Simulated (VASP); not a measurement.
# ZnSe (F-43m) in VASP: single point with LDA

Aim: the single point of ZnSe with LDA.

Everything below comes from runs of VASP 6.6.1. Logs are shortened: lines on timing, memory, paths and dates and some standing lists are left out, and cuts for length are marked.

## Step 1: The cell of the first run

Symmetry: F-43m, No. 216, cubic system. The conventional cell has a = 5.512 Å, b = 5.512 Å, c = 5.512 Å, α = 90.00°, β = 90.00°, γ = 90.00°. Within 3.2 Å of Zn (site symmetry -43m) lie 4 Se at 2.39 Å. Se (site symmetry -43m) has 4 Zn at 2.39 Å within 3.2 Å.

## Step 2: Single point, LDA

Input file INCAR:

```
SYSTEM = ZnSe
PREC = Accurate
ENCUT = 500
EDIFF = 1E-6
ISMEAR = 0
SIGMA = 0.01
LREAL = .FALSE.
LASPH = .TRUE.
NELM = 120
ALGO = Normal
ISIF = 2
LWAVE = .FALSE.
LCHARG = .FALSE.
GGA = CA
NBANDS = 16
GGA_COMPAT = .FALSE.
```

Input file KPOINTS:

```
Automatic mesh
0
G
  8 8 8
  0 0 0
```

Input file POSCAR:

```
ZnSe
1.0
    0.0000000000      2.7558396191      2.7558396191
    2.7558396191      0.0000000000      2.7558396191
    2.7558396191      2.7558396191      0.0000000000
Zn Se
1 1
Direct
    0.0000000000      0.0000000000      0.0000000000
    0.2500000000      0.2500000000      0.2500000000
```

Potentials or basis: VASP PAW LDA potentials, release 64 (Zn, Se).

Launch:

```sh
$ cat potpaw_LDA.64/Zn/POTCAR potpaw_LDA.64/Se/POTCAR > POTCAR
$ mpirun -np 1 vasp_std > vasp.out
```

OUTCAR:

```text
SYSTEM = ZnSe
   PREC = Accurate
   ENCUT = 500
   EDIFF = 1E-6
   ISMEAR = 0
   LREAL = .FALSE.
   LASPH = .TRUE.
   NELM = 120
   ISIF = 2
   GGA = CA

 ion  position               nearest neighbor table
   1  0.000  0.000  0.000-   2 2.39   2 2.39   2 2.39   2 2.39
   2  0.250  0.250  0.250-   1 2.39   1 2.39   1 2.39   1 2.39

  LATTYP: Found a face centered cubic cell.
 ALAT       =     5.5116792382

  Lattice vectors:

 A1 = (   0.0000000000,   2.7558396191,   2.7558396191)
 A2 = (   2.7558396191,   0.0000000000,   2.7558396191)
 A3 = (   2.7558396191,   2.7558396191,   0.0000000000)

Analysis of symmetry for initial positions (statically):
=====================================================================
 Subroutine PRICEL returns:
 Original cell was already a primitive cell.

 Routine SETGRP: Setting up the symmetry group for a
 face centered cubic supercell.

 Subroutine GETGRP returns: Found 24 space group operations
 (whereof 24 operations were pure point group operations)
 out of a pool of 48 trial point group operations.

The static configuration has the point symmetry T_d .

Analysis of symmetry for dynamics (positions and initial velocities):
=====================================================================
 Subroutine PRICEL returns:
 Original cell was already a primitive cell.

 Routine SETGRP: Setting up the symmetry group for a
 face centered cubic supercell.

 Subroutine GETGRP returns: Found 24 space group operations
 (whereof 24 operations were pure point group operations)
 out of a pool of 48 trial point group operations.

The dynamic configuration has the point symmetry T_d .

 Subroutine INISYM returns: Found 24 space group operations
 (whereof 24 operations are pure point group operations),
 and found     1 'primitive' translations

----------------------------------------------------------------------------------------

                                     Primitive cell

  volume of cell :      41.8593

  direct lattice vectors                    reciprocal lattice vectors
     0.000000000  2.755839619  2.755839619    -0.181432909  0.181432909  0.181432909
     2.755839619  0.000000000  2.755839619     0.181432909 -0.181432909  0.181432909
     2.755839619  2.755839619  0.000000000     0.181432909  0.181432909 -0.181432909

  length of vectors
     3.897345765  3.897345765  3.897345765     0.314251017  0.314251017  0.314251017

  position of ions in fractional coordinates (direct lattice)
     0.000000000  0.000000000  0.000000000
     0.250000000  0.250000000  0.250000000

  ion indices of the primitive-cell ions
   primitive index   ion index
                 1           1
                 2           2

----------------------------------------------------------------------------------------

 KPOINTS: Automatic mesh

Automatic generation of k-mesh.
 Grid dimensions read from file:
 generate k-points for:    8    8    8

 Generating k-lattice:

  Cartesian coordinates                     Fractional coordinates (reciprocal lattice)
    -0.022679114  0.022679114  0.022679114     0.125000000  0.000000000  0.000000000
     0.022679114 -0.022679114  0.022679114     0.000000000  0.125000000  0.000000000
     0.022679114  0.022679114 -0.022679114     0.000000000  0.000000000  0.125000000

  Length of vectors
     0.039281377  0.039281377  0.039281377

  Shift w.r.t. Gamma in fractional coordinates (k-lattice)
     0.000000000  0.000000000  0.000000000

 Subroutine IBZKPT returns following result:
 ===========================================

 Found     29 irreducible k-points:

 Following reciprocal coordinates:
            Coordinates               Weight
  0.000000  0.000000  0.000000      1.000000
  0.125000  0.000000  0.000000      8.000000
  0.250000  0.000000  0.000000      8.000000
  0.375000  0.000000  0.000000      8.000000
  0.500000  0.000000  0.000000      4.000000
  0.125000  0.125000  0.000000      6.000000
[... 16 lines left out ...]
  0.500000  0.250000  0.125000     48.000000
 -0.375000  0.250000  0.125000     24.000000
 [... further k-points ...]
   k-points           NKPTS =     29   k-points in BZ     NKDIM =     29   number of bands    NBANDS=     16
   number of dos      NEDOS =    301   number of ions     NIONS =      2
   total plane-waves  NPLWV =  21952
   dimension x,y,z NGX =    28 NGY =   28 NGZ =   28
   dimension x,y,z NGXF=    56 NGYF=   56 NGZF=   56
   ions per type =               1   1
   NGX,Y,Z   is equivalent  to a cutoff of  11.94, 11.94, 11.94 a.u.
   NGXF,Y,Z  is equivalent  to a cutoff of  23.89, 23.89, 23.89 a.u.
 SYSTEM =  ZnSe
   PREC   = accura    normal or accurate (medium, high low for compatibility)
   ISTART =      0    job   : 0-new  1-cont  2-samecut
   ICHARG =      2    charge: 1-file 2-atom 10-const
   ISPIN  =      1    spin polarized calculation?
   LNONCOLLINEAR =      F non collinear calculations
   LSORBIT =      F    spin-orbit coupling
   LASPH  =      T    aspherical Exc in radial PAW
   ENCUT  =  500.0 eV  36.75 Ry    6.06 a.u.   7.11  7.11  7.11*2*pi/ulx,y,z
   NELM   =    120;   NELMIN=  2; NELMDL= -5     # of ELM steps
   EDIFF  = 0.1E-05   stopping-criterion for ELM
   LREAL  =      F    real-space projection
   EDIFFG = 0.1E-04   stopping-criterion for IOM
   NSW    =      0    number of steps for IOM
   IBRION =     -1    ionic relax: 0-MD 1-quasi-New 2-CG
   NFREE  =      0    steps in history (QN), initial steepest desc. (CG)
   ISIF   =      2    stress and relaxation
   ISYM   =      2    0-nonsym 1-usesym 2-fastsym
   POTIM  = 0.5000    time-step for ionic-motion
   TEBEG  =    0.0;   TEEND  =   0.0 temperature during run
   PSTRESS=    0.0 pullay stress
   NELECT =      18.0000    total number of electrons
   NUPDOWN=      -1.0000    fix difference up-down
   EMIN   =  10.00;   EMAX   =-10.00  energy-range for DOS
   EFERMI =   0.00;   METHOD = LEGACY
   ISMEAR =     0;   SIGMA  =   0.01  broadening in eV -4-tet -1-fermi 0-gaus
   EFERMI_NEDOS =   21; number of points for ismear=-14 and -15
   IALGO  =     38    algorithm
   IMIX   =      4    mixing-type and parameters
     AMIX     =   0.40;   BMIX     =  1.00
     AMIX_MAG =   1.60;   BMIX_MAG =  1.00
  volume/ion in A,a.u.               =      20.93       141.24
  Fermi-wavevector in a.u.,A,eV,Ry     =   1.235668  2.335074 20.774394  1.526875
  Thomas-Fermi vector in A             =   2.370308
   LORBIT       =      0    0 simple, 1 ext, 2 COOP (PROOUT), +10 PAW based schemes
   GGA     = CA    functional components
   LHFCALC =     F    Hartree Fock is set to
   AEXX    =    0.0000 exact exchange contribution
   IVDW    =     0    specifies the selected vdW correction
   LEPSILON=     F    determine dielectric tensor
   LRPA    =     F    only Hartree local field effects (RPA)
 non-spin polarized calculation
 Gauss-broadening in eV      SIGMA  =   0.01
  energy-cutoff  :      500.00
  volume of cell :       41.86
 maximum number of plane-waves:      1072
   NGX = 15   NGY = 15   NGZ = 15

 number of electron      17.9999994 magnetization

 Free energy of the ion-electron system (eV)
  ---------------------------------------------------
  ext. energy  EPLUGINS =         0.00000000
  ---------------------------------------------------
  free energy    TOTEN  =        -7.35940944 eV

  energy without entropy =       -7.35940944  energy(sigma->0) =       -7.35940944

 E-fermi :   2.4144     XC(G=0): -10.0752

 val. band max:        2.2805500335   @ k =   0.0000   0.0000   0.0000
 cond. band min:       3.6998575558   @ k =   0.0000   0.0000   0.0000
 fundamental gap:      1.4193075223
 Fermi energy:         2.4143547845

 k-point     1 :       0.0000    0.0000    0.0000
  band No.  band energies     occupation
      1     -11.5824      2.00000
      2      -4.7373      2.00000
      3      -4.7373      2.00000
      4      -4.7373      2.00000
      5      -4.2991      2.00000
      6      -4.2991      2.00000
[... 8 lines left out ...]
     15      13.9356      0.00000
     16      13.9356      0.00000

 k-point     2 :       0.1250    0.0000    0.0000
  band No.  band energies     occupation
      1     -11.4641      2.00000
      2      -4.7357      2.00000
      3      -4.7186      2.00000
      4      -4.7186      2.00000
      5      -4.3010      2.00000
      6      -4.3010      2.00000
[... 8 lines left out ...]
     15      13.0184      0.00000
     16      13.1458      0.00000

 k-point     3 :       0.2500    0.0000    0.0000
  band No.  band energies     occupation
      1     -11.1539      2.00000
      2      -4.6895      2.00000
      3      -4.6776      2.00000
      4      -4.6776      2.00000
      5      -4.2996      2.00000
      6      -4.2996      2.00000
[... 8 lines left out ...]
     15      12.7673      0.00000
     16      12.9063      0.00000

 k-point     4 :       0.3750    0.0000    0.0000
  band No.  band energies     occupation
      1     -10.7994      2.00000
      2      -4.6453      2.00000
      3      -4.6453      2.00000
      4      -4.4816      2.00000
      5      -4.2864      2.00000
      6      -4.2864      2.00000
[... 8 lines left out ...]
     15      13.9942      0.00000
     16      13.9942      0.00000
[... 324 lines left out ...]
 k-point    22 :       0.3750    0.2500    0.1250
  band No.  band energies     occupation
      1     -10.9094      2.00000
      2      -4.7126      2.00000
      3      -4.6196      2.00000
      4      -4.5934      2.00000
      5      -4.3191      2.00000
      6      -4.2690      2.00000
[... 8 lines left out ...]
     15      14.7644      0.00000
     16      16.0040      0.00000

 k-point    23 :       0.5000    0.2500    0.1250
  band No.  band energies     occupation
      1     -10.6116      2.00000
      2      -4.6367      2.00000
      3      -4.5923      2.00000
      4      -4.4580      2.00000
      5      -4.2864      2.00000
      6      -4.2289      2.00000
[... 8 lines left out ...]
     15      15.1119      0.00000
     16      16.1912      0.00000

 k-point    24 :      -0.3750    0.2500    0.1250
  band No.  band energies     occupation
      1     -10.4775      2.00000
      2      -4.6243      2.00000
      3      -4.5735      2.00000
      4      -4.3466      2.00000
      5      -4.2920      2.00000
      6      -4.0443      2.00000
[... 8 lines left out ...]
     15      15.1848      0.00000
     16      16.1123      0.00000

 [... further k-points ...]
[... 5 lines left out ...]
  --------------------------------------------------------------------------------------
  -------------------------------------------------------------------------------------
  Total        0.7139692      0.7139692      0.7139692     -0.0000000      0.0000000     -0.0000000
  in kB       27.3273949     27.3273949     27.3273949     -0.0000000      0.0000000     -0.0000000
  external PRESSURE =      27.3273949 kB  Pullay stress =       0.0000000 kB

 VOLUME and BASIS-vectors are now :
 -----------------------------------------------------------------------------
  energy-cutoff  :      500.00
  volume of cell :       41.86
      direct lattice vectors                 reciprocal lattice vectors
     0.000000000  2.755839619  2.755839619    -0.181432909  0.181432909  0.181432909
     2.755839619  0.000000000  2.755839619     0.181432909 -0.181432909  0.181432909
     2.755839619  2.755839619  0.000000000     0.181432909  0.181432909 -0.181432909

 POSITION                                       TOTAL-FORCE (eV/Angst)
 -----------------------------------------------------------------------------------
      0.00000      0.00000      0.00000        -0.000000     -0.000000     -0.000000
      1.37792      1.37792      1.37792         0.000000      0.000000      0.000000
 -----------------------------------------------------------------------------------
    total drift:                                0.000000      0.000000      0.000000

  FREE ENERGIE OF THE ION-ELECTRON SYSTEM (eV)
  ---------------------------------------------------
  free  energy   TOTEN  =        -7.3594094413 eV

  energy  without entropy=       -7.3594094413  energy(sigma->0) =       -7.35940944
```

Run time: 12 s. Hardware: 1 thread of Intel Xeon (Emerald Rapids), shared host; peak memory 0.15 GiB.

Results:

```yaml
Free_energy: -7.3594 eV
Pressure: 2.7 GPa
Band_gap_on_the_k_mesh: 1.42 eV
```

Levels at points of the mesh, in eV from the valence-band top:
| k point | band 6 | band 7 | band 8 | band 9 | band 10 | band 11 | band 12 | band 13 |
| --- | --- | --- | --- | --- | --- | --- | --- | --- |
| (0.00, 0.00, 0.00) | -6.58 | 0.00 | 0.00 | 0.00 | 1.42 | 5.67 | 5.67 | 5.67 |
| (0.50, 0.00, 0.00) | -6.39 | -5.85 | -1.00 | -1.00 | 2.52 | 6.26 | 6.26 | 8.55 |
| (0.50, 0.50, 0.00) | -6.37 | -5.20 | -2.52 | -2.52 | 2.61 | 3.30 | 11.17 | 11.68 |
